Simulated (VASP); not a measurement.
# WSe2 in VASP: single point with PBE+D3(BJ)

Aim: the single point of WSe2 with PBE+D3(BJ).

All numbers are computed with VASP 6.6.1; they aren't measurements. Logs are shortened: lines on timing, memory, paths and dates and some standing lists are left out, and cuts for length are marked.

### Step 1. The cell of the first run

The cell holds a slab with vacuum, 3 atoms: a = 3.242 Å, b = 3.242 Å, c = 32.737 Å, α = 90.00°, β = 90.00°, γ = 120.00°.

### Step 2. Single point, PBE+D3(BJ)

The input, INCAR:

```
PREC     = Accurate       # precision mode
ENCUT    = 400            # plane-wave cutoff, eV
EDIFF    = 1E-6           # SCF threshold, eV
ISMEAR   = 0              # smearing method
SIGMA    = 0.02           # smearing width, eV
LREAL    = F              # projectors in reciprocal space
LASPH    = T              # aspherical terms in the spheres
NELM     = 120            # most SCF steps
ALGO     = Normal         # electronic algorithm
ISIF     = 2              # what is computed and relaxed
LWAVE    = F              # write WAVECAR
LCHARG   = T              # write CHGCAR
LDIPOL   = T            
IDIPOL   = 3            
DIPOL    = 0.5 0.5 0.500
GGA      = PE             # functional
IVDW     = 12             # dispersion correction
LELF     = T              # ELF
LVHAR    = T            
LVACPOTAV= T            
NBANDS   = 20             # bands
ISYM     = 0            
GGA_COMPAT= F            
NELMDL   = -8
```

The input, KPOINTS:

```
Automatic mesh
0
Gamma
  9 9 1
```

The input, POSCAR:

```
WSe2
1.0
    3.2420000000      0.0000000000      0.0000000000
   -1.6210000000      2.8076543591      0.0000000000
    0.0000000000      0.0000000000     32.7373831004
Se W
2 1
Direct
    0.3333333333      0.6666666667      0.4503167374
    0.3333333333      0.6666666667      0.5496832626
    0.6666666667      0.3333333333      0.5000000000
```

Potentials or basis: VASP PAW PBE potentials, release 64 (Se, W_sv).

On the command line:

```bash
$ cat potpaw_PBE.64/Se/POTCAR potpaw_PBE.64/W_sv/POTCAR > POTCAR
$ mpirun -np 1 vasp_std > vasp.out
```

OUTCAR:

```text
PREC = Accurate
   ENCUT = 400
   EDIFF = 1E-6
   ISMEAR = 0
   LREAL = F
   LASPH = T
   NELM = 120
   ISIF = 2
   GGA = PE
   IVDW = 12
   ISYM = 0
   NELMDL = -8
 IVDW          = 12

 ion  position               nearest neighbor table
   1  0.333  0.667  0.450-   3 2.48   3 2.48   3 2.48
   2  0.333  0.667  0.550-   3 2.48   3 2.48   3 2.48
   3  0.667  0.333  0.500-   1 2.48   2 2.48   1 2.48   2 2.48   1 2.48   2 2.48

IMPORTANT INFORMATION: All symmetrisations will be switched off!
NOSYMM: (Re-)initialisation of all symmetry stuff for point group C_1.

----------------------------------------------------------------------------------------

                                     Primitive cell

  volume of cell :     297.9893

  direct lattice vectors                    reciprocal lattice vectors
     3.242000000  0.000000000  0.000000000     0.308451573  0.178084599  0.000000000
    -1.621000000  2.807654359  0.000000000     0.000000000  0.356169198  0.000000000
     0.000000000  0.000000000 32.737383100     0.000000000  0.000000000  0.030546119

  length of vectors
     3.242000000  3.242000000 32.737383100     0.356169198  0.356169198  0.030546119

  position of ions in fractional coordinates (direct lattice)
     0.333333333  0.666666667  0.450316737
     0.333333333  0.666666667  0.549683263
     0.666666667  0.333333333  0.500000000

  ion indices of the primitive-cell ions
   primitive index   ion index
                 1           1
                 2           2
                 3           3

----------------------------------------------------------------------------------------

 KPOINTS: Automatic mesh

Automatic generation of k-mesh.
 Grid dimensions read from file:
 generate k-points for:    9    9    1

 Generating k-lattice:

  Cartesian coordinates                     Fractional coordinates (reciprocal lattice)
     0.034272397  0.019787178  0.000000000     0.111111111  0.000000000  0.000000000
     0.000000000  0.039574355  0.000000000     0.000000000  0.111111111  0.000000000
     0.000000000  0.000000000  0.030546119     0.000000000  0.000000000  1.000000000

  Length of vectors
     0.039574355  0.039574355  0.030546119

  Shift w.r.t. Gamma in fractional coordinates (k-lattice)
     0.000000000  0.000000000  0.000000000

 Subroutine IBZKPT returns following result:
 ===========================================

 Found     41 irreducible k-points:

 Following reciprocal coordinates:
            Coordinates               Weight
  0.000000  0.000000  0.000000      1.000000
  0.111111  0.000000  0.000000      2.000000
  0.000000  0.111111  0.000000      2.000000
 -0.111111  0.111111  0.000000      2.000000
  0.222222 -0.000000  0.000000      2.000000
  0.000000  0.222222  0.000000      2.000000
[... 16 lines left out ...]
  0.333333  0.111111  0.000000      2.000000
 -0.111111  0.444444  0.000000      2.000000
 [... further k-points ...]
   k-points           NKPTS =     41   k-points in BZ     NKDIM =     41   number of bands    NBANDS=     20
   number of dos      NEDOS =    301   number of ions     NIONS =      3
   total plane-waves  NPLWV = 124416
   dimension x,y,z NGX =    24 NGY =   24 NGZ =  216
   dimension x,y,z NGXF=    48 NGYF=   48 NGZF=  432
   ions per type =               2   1
   NGX,Y,Z   is equivalent  to a cutoff of  12.31, 12.31, 10.97 a.u.
   NGXF,Y,Z  is equivalent  to a cutoff of  24.61, 24.61, 21.94 a.u.
 SYSTEM =  unknown system
   PREC   = accura    normal or accurate (medium, high low for compatibility)
   ISTART =      0    job   : 0-new  1-cont  2-samecut
   ICHARG =      2    charge: 1-file 2-atom 10-const
   ISPIN  =      1    spin polarized calculation?
   LNONCOLLINEAR =      F non collinear calculations
   LSORBIT =      F    spin-orbit coupling
   LASPH  =      T    aspherical Exc in radial PAW
   ENCUT  =  400.0 eV  29.40 Ry    5.42 a.u.   5.29  5.29 53.39*2*pi/ulx,y,z
   NELM   =    120;   NELMIN=  2; NELMDL= -8     # of ELM steps
   EDIFF  = 0.1E-05   stopping-criterion for ELM
   LREAL  =      F    real-space projection
   EDIFFG = 0.1E-04   stopping-criterion for IOM
   NSW    =      0    number of steps for IOM
   IBRION =     -1    ionic relax: 0-MD 1-quasi-New 2-CG
   NFREE  =      0    steps in history (QN), initial steepest desc. (CG)
   ISIF   =      2    stress and relaxation
   ISYM   =      0    0-nonsym 1-usesym 2-fastsym
   POTIM  = 0.5000    time-step for ionic-motion
   TEBEG  =    0.0;   TEEND  =   0.0 temperature during run
   PSTRESS=    0.0 pullay stress
   NELECT =      26.0000    total number of electrons
   NUPDOWN=      -1.0000    fix difference up-down
   EMIN   =  10.00;   EMAX   =-10.00  energy-range for DOS
   EFERMI =   0.00;   METHOD = LEGACY
   ISMEAR =     0;   SIGMA  =   0.02  broadening in eV -4-tet -1-fermi 0-gaus
   EFERMI_NEDOS =   21; number of points for ismear=-14 and -15
   IALGO  =     38    algorithm
   IMIX   =      4    mixing-type and parameters
     AMIX     =   0.40;   BMIX     =  1.00
     AMIX_MAG =   1.60;   BMIX_MAG =  1.00
  volume/ion in A,a.u.               =      99.33       670.31
  Fermi-wavevector in a.u.,A,eV,Ry     =   0.726104  1.372138  7.173367  0.527228
  Thomas-Fermi vector in A             =   1.816994
   LORBIT       =      0    0 simple, 1 ext, 2 COOP (PROOUT), +10 PAW based schemes
   GGA     = PE    functional components
   LHFCALC =     F    Hartree Fock is set to
   AEXX    =    0.0000 exact exchange contribution
   IVDW    =    12    specifies the selected vdW correction
   LEPSILON=     F    determine dielectric tensor
   LRPA    =     F    only Hartree local field effects (RPA)
 non-spin polarized calculation
 Gauss-broadening in eV      SIGMA  =   0.02
  energy-cutoff  :      400.00
  volume of cell :      297.99
 maximum number of plane-waves:      5447
 NGX is ok and might be reduce to    24

 dipolmoment           0.000000      0.000000      0.000000 electrons x Angstroem

 number of electron      26.0000005 magnetization

 dipolmoment           0.000000      0.000000     -0.000000 electrons x Angstroem

 Free energy of the ion-electron system (eV)
  ---------------------------------------------------
  ext. energy  EPLUGINS =         0.00000000
  ---------------------------------------------------
  free energy    TOTEN  =       -21.43938827 eV

  energy without entropy =      -21.43938827  energy(sigma->0) =      -21.43938827

 E-fermi :  -2.7973     XC(G=0):  -2.4906

 val. band max:       -2.8890270956   @ k =   0.3333   0.3333   0.0000
 cond. band min:      -1.2061888419   @ k =   0.3333   0.3333   0.0000
 fundamental gap:      1.6828382536
 Fermi energy:        -2.7973471572

 k-point     1 :       0.0000    0.0000    0.0000
  band No.  band energies     occupation
      1     -76.7571      2.00000
      2     -41.0655      2.00000
      3     -40.9068      2.00000
      4     -40.9068      2.00000
      5     -18.0370      2.00000
      6     -16.5500      2.00000
[... 12 lines left out ...]
     19       1.8733      0.00000
     20       2.2605      0.00000

 k-point     2 :       0.1111    0.0000    0.0000
  band No.  band energies     occupation
      1     -76.7556      2.00000
      2     -41.0587      2.00000
      3     -40.9407      2.00000
      4     -40.9147      2.00000
      5     -17.8359      2.00000
      6     -16.4579      2.00000
[... 12 lines left out ...]
     19       2.1230      0.00000
     20       2.5195      0.00000

 k-point     3 :       0.0000    0.1111    0.0000
  band No.  band energies     occupation
      1     -76.7556      2.00000
      2     -41.0587      2.00000
      3     -40.9407      2.00000
      4     -40.9147      2.00000
      5     -17.8359      2.00000
      6     -16.4579      2.00000
[... 12 lines left out ...]
     19       2.1230      0.00000
     20       2.5195      0.00000

 k-point     4 :      -0.1111    0.1111    0.0000
  band No.  band energies     occupation
      1     -76.7556      2.00000
      2     -41.0587      2.00000
      3     -40.9407      2.00000
      4     -40.9147      2.00000
      5     -17.8359      2.00000
      6     -16.4579      2.00000
[... 12 lines left out ...]
     19       2.1230      0.00000
     20       2.5195      0.00000

 k-point     5 :       0.2222   -0.0000    0.0000
  band No.  band energies     occupation
      1     -76.7516      2.00000
      2     -41.0417      2.00000
      3     -41.0253      2.00000
      4     -40.9343      2.00000
      5     -17.2816      2.00000
      6     -16.2056      2.00000
[... 12 lines left out ...]
     19       2.8186      0.00000
     20       3.2226      0.00000
[... 353 lines left out ...]
      6     -15.9880      2.00000
[... 12 lines left out ...]
     19       3.4865      0.00000
     20       3.9252      0.00000

 k-point    22 :       0.3333   -0.1111    0.0000
  band No.  band energies     occupation
      1     -76.7486      2.00000
      2     -41.0796      2.00000
      3     -41.0287      2.00000
      4     -40.9593      2.00000
      5     -16.8002      2.00000
      6     -15.9880      2.00000
[... 12 lines left out ...]
     19       3.4865      0.00000
     20       3.9252      0.00000

 k-point    23 :       0.3333    0.1111    0.0000
  band No.  band energies     occupation
      1     -76.7449      2.00000
      2     -41.1509      2.00000
      3     -41.0126      2.00000
      4     -40.9841      2.00000
      5     -16.1003      2.00000
      6     -15.6833      2.00000
[... 12 lines left out ...]
     19       4.3133      0.00000
     20       4.4993      0.00000

 k-point    24 :      -0.1111    0.4444    0.0000
  band No.  band energies     occupation
      1     -76.7449      2.00000
      2     -41.1509      2.00000
      3     -41.0126      2.00000
      4     -40.9841      2.00000
      5     -16.1003      2.00000
      6     -15.6833      2.00000
[... 12 lines left out ...]
     19       4.3133      0.00000
     20       4.4993      0.00000

 [... further k-points ...]

------------------------ aborting loop because EDIFF is reached ----------------------------------------

 Edisp (eV)   -1.05342

 E8    (eV) :    -0.5008

  FORCE on cell =-STRESS in cart. coord.  units (eV):
  Direction    XX          YY          ZZ          XY          YZ          ZX
  --------------------------------------------------------------------------------------
  -------------------------------------------------------------------------------------
  Total       3.14173     3.14173     4.87342     0.00000     0.00000     0.00000
  in kB      16.89190    16.89191    26.20259     0.00000     0.00000     0.00000
  external pressure =       20.00 kB  Pullay stress =        0.00 kB

 VOLUME and BASIS-vectors are now :
 -----------------------------------------------------------------------------
  energy-cutoff  :      400.00
  volume of cell :      297.99
      direct lattice vectors                 reciprocal lattice vectors
     3.242000000  0.000000000  0.000000000     0.308451573  0.178084599  0.000000000
    -1.621000000  2.807654359  0.000000000     0.000000000  0.356169198  0.000000000
     0.000000000  0.000000000 32.737383100     0.000000000  0.000000000  0.030546119

 POSITION                                       TOTAL-FORCE (eV/Angst)
 -----------------------------------------------------------------------------------
     -0.00000      1.87177     14.74219         0.000000     -0.000000     -1.506227
     -0.00000      1.87177     17.99519         0.000000     -0.000000      1.506227
      1.62100      0.93588     16.36869        -0.000000      0.000000     -0.000000
 -----------------------------------------------------------------------------------
    total drift:                               -0.000001      0.000000     -0.000000

  FREE ENERGIE OF THE ION-ELECTRON SYSTEM (eV)
  ---------------------------------------------------
  free  energy   TOTEN  =       -22.4928110462 eV

  energy  without entropy=      -22.4928110462  energy(sigma->0) =      -22.49281105

 vacuum level on the upper side and lower side of the slab         2.254         2.254
```

It took 3.8 min on 1 thread of Intel Xeon 8481C, shared host; peak memory 0.45 GiB.

Results:

- Free energy: -22.4928 eV
- Largest force: 1.506 eV/Å
- Band gap on the k mesh: 1.68 eV
- Dispersion energy per atom: -0.351 eV

Forces in eV/Å, atoms in the order of the input:
```
Se   0.000  0.000 -1.506
Se   0.000  0.000  1.506
W    0.000  0.000  0.000
```

Levels at points of the mesh, in eV from the valence-band top:
```csv
k point,band 9,band 10,band 11,band 12,band 13,band 14,band 15,band 16,band 17,band 18
"(0.00, 0.00, 0.00)",-2.56,-2.18,-1.30,-1.30,-0.31,3.21,3.21,3.50,3.50,4.47
```

Caveat: spin-orbit coupling is left out, which moves the levels of the heavy elements.
